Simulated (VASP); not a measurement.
# Er4Br (I4/mmm) in VASP: a series of runs

Runs on Er4Br. Level: PBE. Tasks: single point.

All numbers are computed with VASP 6.6.1; they aren't measurements. Logs are shortened: lines on timing, memory, paths and dates and some standing lists are left out, and cuts for length are marked.

## Step 1: The cell of the first run

It takes space group I4/mmm (No. 139, tetragonal). Conventional cell: a = 5.666 Å, b = 5.666 Å, c = 9.203 Å, α = 90.00°, β = 90.00°, γ = 90.00°. Er (site symmetry mmm) has 2 Br at 2.83 Å and 4 Er at 3.37 Å within 3.7 Å. Within 3.7 Å of Er (site symmetry 4mm) lie 1 Br at 2.77 Å and 5 Er at 3.37 to 3.66 Å. Within 3.7 Å of Br (site symmetry 4/mmm) lie 6 Er at 2.77 to 2.83 Å.

The cell was generated, and may not be a known phase.

## Step 2: Single point, PBE

INCAR reads:

```
PREC = Accurate ; ENCUT = 500
EDIFF = 1E-6 ; ISMEAR = 0
SIGMA = 0.2 ; LREAL = F
LASPH = T ; NELM = 200
ALGO = Normal ; ISIF = 2
LWAVE = F ; LCHARG = F
GGA = PE ; NBANDS = 30
GGA_COMPAT = F ; LMAXMIX = 6
```

KPOINTS reads:

```
Automatic mesh
0
Gamma
  4 4 4
```

POSCAR reads:

```
Er4Br
1.0
   -2.8328221477      2.8328221477      4.6016825358
    2.8328221477     -2.8328221477      4.6016825358
    2.8328221477      2.8328221477     -4.6016825358
Er Br
4 1
Direct
    0.5000000000      0.0000000000      0.5000000000
    0.0000000000      0.5000000000      0.5000000000
    0.1988681159      0.1988681159      0.0000000000
    0.8011318841      0.8011318841      0.0000000000
    0.5000000000      0.5000000000      0.0000000000
```

Potentials or basis: VASP PAW PBE potentials, release 64 (Er_3, Br), 4f in core.

Started as:

```sh
$ cat potpaw_PBE.64/Er_3/POTCAR potpaw_PBE.64/Br/POTCAR > POTCAR
$ mpirun -np 1 vasp_std > vasp.out
```

OUTCAR:

```text
PREC = Accurate
   ENCUT = 500
   EDIFF = 1E-6
   ISMEAR = 0
   LREAL = F
   LASPH = T
   NELM = 200
   ISIF = 2
   GGA = PE

 ion  position               nearest neighbor table
   1  0.500  0.000  0.500-   5 2.83   5 2.83   3 3.37   4 3.37   3 3.37   4 3.37
   2  0.000  0.500  0.500-   5 2.83   5 2.83   3 3.37   4 3.37   4 3.37   3 3.37
   3  0.199  0.199  0.000-   5 2.77   2 3.37   1 3.37   2 3.37   1 3.37   4 3.66
   4  0.801  0.801  0.000-   5 2.77   1 3.37   2 3.37   2 3.37   1 3.37   3 3.66
   5  0.500  0.500  0.000-   3 2.77   4 2.77   1 2.83   2 2.83   1 2.83   2 2.83

  LATTYP: Found a body centered tetragonal cell.
 ALAT       =     5.6656442954
 C/A-ratio  =     1.6244163226

  Lattice vectors:

 A1 = (  -2.8328221477,   2.8328221477,   4.6016825358)
 A2 = (   2.8328221477,  -2.8328221477,   4.6016825358)
 A3 = (   2.8328221477,   2.8328221477,  -4.6016825358)

Analysis of symmetry for initial positions (statically):
=====================================================================
 Subroutine PRICEL returns:
 Original cell was already a primitive cell.

 Routine SETGRP: Setting up the symmetry group for a
 body centered tetragonal supercell.

 Subroutine GETGRP returns: Found 16 space group operations
 (whereof 16 operations were pure point group operations)
 out of a pool of 16 trial point group operations.

The static configuration has the point symmetry D_4h.

Analysis of symmetry for dynamics (positions and initial velocities):
=====================================================================
 Subroutine PRICEL returns:
 Original cell was already a primitive cell.

 Routine SETGRP: Setting up the symmetry group for a
 body centered tetragonal supercell.

 Subroutine GETGRP returns: Found 16 space group operations
 (whereof 16 operations were pure point group operations)
 out of a pool of 16 trial point group operations.

The dynamic configuration has the point symmetry D_4h.

 Subroutine INISYM returns: Found 16 space group operations
 (whereof 16 operations are pure point group operations),
 and found     1 'primitive' translations

----------------------------------------------------------------------------------------

                                     Primitive cell

  volume of cell :     147.7118

  direct lattice vectors                    reciprocal lattice vectors
    -2.832822148  2.832822148  4.601682536     0.000000000  0.176502433  0.108655909
[... 81 lines left out ...]
   LREAL  =      F    real-space projection
   EDIFFG = 0.1E-04   stopping-criterion for IOM
   NSW    =      0    number of steps for IOM
   IBRION =     -1    ionic relax: 0-MD 1-quasi-New 2-CG
   NFREE  =      0    steps in history (QN), initial steepest desc. (CG)
   ISIF   =      2    stress and relaxation
   ISYM   =      2    0-nonsym 1-usesym 2-fastsym
   POTIM  = 0.5000    time-step for ionic-motion
   TEBEG  =    0.0;   TEEND  =   0.0 temperature during run
   PSTRESS=    0.0 pullay stress
   NELECT =      43.0000    total number of electrons
   NUPDOWN=      -1.0000    fix difference up-down
   EMIN   =  10.00;   EMAX   =-10.00  energy-range for DOS
   EFERMI =   0.00;   METHOD = LEGACY
   ISMEAR =     0;   SIGMA  =   0.20  broadening in eV -4-tet -1-fermi 0-gaus
   EFERMI_NEDOS =   21; number of points for ismear=-14 and -15
   IALGO  =     38    algorithm
   IMIX   =      4    mixing-type and parameters
     AMIX     =   0.40;   BMIX     =  1.00
     AMIX_MAG =   1.60;   BMIX_MAG =  1.00
  volume/ion in A,a.u.               =      29.54       199.36
  Fermi-wavevector in a.u.,A,eV,Ry     =   1.084990  2.050335 16.016835  1.177204
  Thomas-Fermi vector in A             =   2.221094
   LORBIT       =      0    0 simple, 1 ext, 2 COOP (PROOUT), +10 PAW based schemes
   GGA     = PE    functional components
   LHFCALC =     F    Hartree Fock is set to
   AEXX    =    0.0000 exact exchange contribution
   IVDW    =     0    specifies the selected vdW correction
   LEPSILON=     F    determine dielectric tensor
   LRPA    =     F    only Hartree local field effects (RPA)
 non-spin polarized calculation
 Gauss-broadening in eV      SIGMA  =   0.20
  energy-cutoff  :      500.00
  volume of cell :      147.71
 maximum number of plane-waves:      3785
 NGX is ok and might be reduce to    48
   NGX = 23   NGY = 23   NGZ = 23

 number of electron      42.9999999 magnetization

 Free energy of the ion-electron system (eV)
  ---------------------------------------------------
  ext. energy  EPLUGINS =         0.00000000
  ---------------------------------------------------
  free energy    TOTEN  =       -20.87319988 eV

  energy without entropy =      -20.75524045  energy(sigma->0) =      -20.81422016

 E-fermi :   3.3045     XC(G=0):  -9.7620

 val. band max:        3.3014472920   @ k =   0.2500   0.2500   0.0000
 cond. band min:       3.3129957929   @ k =   0.5000   0.5000   0.0000
 fundamental gap:      0.0115485009
 Fermi energy:         3.3045000980

 k-point     1 :       0.0000    0.0000    0.0000
  band No.  band energies     occupation
      1     -21.6398      2.00000
      2     -21.6398      2.00000
      3     -21.6055      2.00000
      4     -21.6023      2.00000
      5     -21.5702      2.00000
      6     -21.5702      2.00000
[... 418 lines left out ...]
     29       5.6031      0.00000
     30       5.9955      0.00000

------------------------ aborting loop because EDIFF is reached ----------------------------------------

  FORCE on cell =-STRESS in cart. coord.  units (eV):
  Direction    XX          YY          ZZ          XY          YZ          ZX
  --------------------------------------------------------------------------------------
  -------------------------------------------------------------------------------------
  Total        0.2834507      0.2834507      0.5866648      0.0000000      0.0000000      0.0000000
  in kB        3.0744886      3.0744886      6.3633435      0.0000000      0.0000000      0.0000000
  external PRESSURE =       4.1707736 kB  Pullay stress =       0.0000000 kB

 VOLUME and BASIS-vectors are now :
 -----------------------------------------------------------------------------
  energy-cutoff  :      500.00
  volume of cell :      147.71
      direct lattice vectors                 reciprocal lattice vectors
    -2.832822148  2.832822148  4.601682536     0.000000000  0.176502433  0.108655909
     2.832822148 -2.832822148  4.601682536     0.176502433  0.000000000  0.108655909
     2.832822148  2.832822148 -4.601682536     0.176502433  0.176502433  0.000000000

 POSITION                                       TOTAL-FORCE (eV/Angst)
 -----------------------------------------------------------------------------------
      0.00000      2.83282      0.00000         0.000000      0.000000     -0.000000
      2.83282      0.00000      0.00000         0.000000      0.000000     -0.000000
      0.00000      0.00000      1.83026         0.000000      0.000000      0.054628
      0.00000      0.00000      7.37311        -0.000000     -0.000000     -0.054628
      0.00000      0.00000      4.60168         0.000000      0.000000     -0.000000
 -----------------------------------------------------------------------------------
    total drift:                                0.000000      0.000000      0.000000

  FREE ENERGIE OF THE ION-ELECTRON SYSTEM (eV)
  ---------------------------------------------------
  free  energy   TOTEN  =       -20.8731998765 eV

  energy  without entropy=      -20.7552404529  energy(sigma->0) =      -20.81422016
```

stdout:

```text
POSCAR found type information on POSCAR ErBr
 POSCAR found :  2 types and       5 ions
 scaLAPACK will be used
 LDA part: xc-table for (Slater+PW92), standard interpolation
 POSCAR, INCAR and KPOINTS ok, starting setup
 FFT: planning ... GRIDC
 FFT: planning ... GRID_SOFT
 FFT: planning ... GRID
 WAVECAR not read
 entering main loop
```

Wall time 55 s (1 thread of Intel Xeon 6975P-C (Granite Rapids), shared host); peak memory 0.34 GiB.

Results:

| Property | Result |
| --- | --- |
| Free energy | -20.8732 eV |
| Pressure | 0.4 GPa |
| Largest force | 0.055 eV/Å |
| Band gap on the k mesh | zero (an odd number of electrons rules out a gap without spin polarisation) |

Forces on the atoms (eV/Å):
```
Er   0.000  0.000  0.000
Er   0.000  0.000  0.000
Er   0.000  0.000  0.055
Er   0.000  0.000 -0.055
Br   0.000  0.000  0.000
```

Stress tensor (GPa, compression positive):
```
0.31 0.00 0.00
0.00 0.31 0.00
0.00 0.00 0.64
```

Caveat: spin-orbit coupling is left out, which moves the levels of the heavy elements; the 4f electrons are frozen in the core, so they carry no moment and show no levels; an odd number of electrons without spin polarisation forces a metal; a magnetic or distorted state may lie lower; the run has no spin polarisation.

## Step 3: Single point, PBE

INCAR reads:

```
SYSTEM = Er4Br
PREC     = Accurate       ! precision mode
ENCUT    = 500            ! plane-wave cutoff, eV
EDIFF    = 1E-6           ! SCF threshold, eV
ISMEAR   = 0              ! smearing method
SIGMA    = 0.1            ! smearing width, eV
LREAL    = .False.        ! projectors in reciprocal space
LASPH    = .True.         ! aspherical terms in the spheres
NELM     = 200            ! most SCF steps
ALGO     = Normal         ! electronic algorithm
ISIF     = 2              ! what is computed and relaxed
LWAVE    = .False.        ! write WAVECAR
LCHARG   = .True.         ! write CHGCAR
GGA      = PE             ! functional
LELF     = .True.         ! ELF
LVHAR    = .True.       
NBANDS   = 30             ! bands
GGA_COMPAT= .False.      
LMAXMIX  = 6              ! l up to which the mixer works
```

KPOINTS reads:

```
Automatic mesh
0
Gamma
  4 4 4
  0 0 0
```

POSCAR is that of step 2.

Potentials or basis: VASP PAW PBE potentials, release 64 (Er_3, Br), 4f in core.

Started as:

```sh
$ cat potpaw_PBE.64/Er_3/POTCAR potpaw_PBE.64/Br/POTCAR > POTCAR
$ mpirun -np 1 vasp_std > vasp.out
```

OUTCAR:

```text
SYSTEM = Er4Br
   PREC = Accurate
   ENCUT = 500
   EDIFF = 1E-6
   ISMEAR = 0
   LREAL = .False.
   LASPH = .True.
   NELM = 200
   ISIF = 2
   GGA = PE

 ion  position               nearest neighbor table
   1  0.500  0.000  0.500-   5 2.83   5 2.83   3 3.37   4 3.37   3 3.37   4 3.37
   2  0.000  0.500  0.500-   5 2.83   5 2.83   3 3.37   4 3.37   4 3.37   3 3.37
   3  0.199  0.199  0.000-   5 2.77   2 3.37   1 3.37   2 3.37   1 3.37   4 3.66
   4  0.801  0.801  0.000-   5 2.77   1 3.37   2 3.37   2 3.37   1 3.37   3 3.66
   5  0.500  0.500  0.000-   3 2.77   4 2.77   1 2.83   2 2.83   1 2.83   2 2.83
[... 621 lines left out ...]
  -------------------------------------------------------------------------------------
  Total        0.2847916      0.2847916      0.5222766      0.0000000      0.0000000      0.0000000
  in kB        3.0890322      3.0890322      5.6649470      0.0000000      0.0000000      0.0000000
  external PRESSURE =       3.9476704 kB  Pullay stress =       0.0000000 kB

 VOLUME and BASIS-vectors are now :
 -----------------------------------------------------------------------------
  energy-cutoff  :      500.00
  volume of cell :      147.71
      direct lattice vectors                 reciprocal lattice vectors
    -2.832822148  2.832822148  4.601682536     0.000000000  0.176502433  0.108655909
     2.832822148 -2.832822148  4.601682536     0.176502433  0.000000000  0.108655909
     2.832822148  2.832822148 -4.601682536     0.176502433  0.176502433  0.000000000

 POSITION                                       TOTAL-FORCE (eV/Angst)
 -----------------------------------------------------------------------------------
      0.00000      2.83282      0.00000         0.000000      0.000000     -0.000000
      2.83282      0.00000      0.00000         0.000000      0.000000     -0.000000
      0.00000      0.00000      1.83026         0.000000      0.000000      0.023232
      0.00000      0.00000      7.37311        -0.000000     -0.000000     -0.023232
      0.00000      0.00000      4.60168         0.000000      0.000000     -0.000000
 -----------------------------------------------------------------------------------
    total drift:                                0.000000      0.000000      0.000000

  FREE ENERGIE OF THE ION-ELECTRON SYSTEM (eV)
  ---------------------------------------------------
  free  energy   TOTEN  =       -20.8270533898 eV

  energy  without entropy=      -20.7945370187  energy(sigma->0) =      -20.81079520
```

OSZICAR:

```text
N       E                     dE             d eps       ncg     rms          rms(c)
DAV:   1     0.318000615371E+03    0.31800E+03   -0.17465E+04  1232   0.134E+03
DAV:   2     0.192654986812E+02   -0.29874E+03   -0.29058E+03  1298   0.866E+02
DAV:   3    -0.176003127363E+02   -0.36866E+02   -0.34834E+02  1434   0.230E+02
DAV:   4    -0.209282665527E+02   -0.33280E+01   -0.31349E+01  1352   0.585E+01
DAV:   5    -0.211573614201E+02   -0.22909E+00   -0.22346E+00  1368   0.134E+01    0.374E+01
DAV:   6    -0.208323028088E+02    0.32506E+00   -0.12037E+00  1480   0.106E+01    0.213E+01
DAV:   7    -0.208343549257E+02   -0.20521E-02   -0.53123E-01  1488   0.630E+00    0.230E+00
DAV:   8    -0.208271174141E+02    0.72375E-02   -0.12246E-01  1352   0.347E+00    0.376E-01
DAV:   9    -0.208270187464E+02    0.98668E-04   -0.72885E-03  1304   0.902E-01    0.200E-01
DAV:  10    -0.208270529360E+02   -0.34190E-04   -0.75953E-04  1416   0.302E-01    0.757E-02
DAV:  11    -0.208270554502E+02   -0.25142E-05   -0.96062E-05  1440   0.806E-02    0.128E-02
DAV:  12    -0.208270533741E+02    0.20761E-05   -0.83939E-06  1144   0.440E-02    0.349E-03
DAV:  13    -0.208270533898E+02   -0.15749E-07   -0.16145E-06   832   0.168E-02
   1 F= -.20827053E+02 E0= -.20810795E+02  d E =-.325164E-01
```

stdout:

```text
POSCAR found type information on POSCAR ErBr
 POSCAR found :  2 types and       5 ions
 scaLAPACK will be used
 LDA part: xc-table for (Slater+PW92), standard interpolation
 POSCAR, INCAR and KPOINTS ok, starting setup
 FFT: planning ... GRIDC
 FFT: planning ... GRID_SOFT
 FFT: planning ... GRID
 WAVECAR not read
 entering main loop
```

It took 65 s on 1 thread of Intel Xeon 6975P-C (Granite Rapids), shared host; peak memory 0.33 GiB.

Results:

* Free energy: -20.8271 eV
* Pressure: 0.4 GPa
* Largest force: 0.023 eV/Å
* Band gap on the k mesh: zero (an odd number of electrons rules out a gap without spin polarisation)

Forces in eV/Å, atoms in the order of the input:
```
Er   0.000  0.000  0.000
Er   0.000  0.000  0.000
Er   0.000  0.000  0.023
Er   0.000  0.000 -0.023
Br   0.000  0.000  0.000
```

Levels at points of the mesh, in eV from the Fermi level:
```
           k point  band 20  band 21  band 22  band 23  band 24  band 25
(0.00, 0.00, 0.00)    -0.23    -0.23     0.17     1.36     1.36     1.65
(0.50, 0.00, 0.00)    -0.28    -0.18    -0.13     0.61     0.71     1.21
(0.50, 0.50, 0.00)    -0.70    -0.03     0.04     0.69     0.89     1.37
(0.50, 0.50, 0.50)    -0.30    -0.10    -0.10     0.97     1.33     1.65
```

Caveat: spin-orbit coupling is left out, which moves the levels of the heavy elements; the 4f electrons are frozen in the core, so they carry no moment and show no levels; an odd number of electrons without spin polarisation forces a metal; a magnetic or distorted state may lie lower; the run has no spin polarisation.

The gap in the log of VASP goes by the Fermi energy; the results here count the filled bands.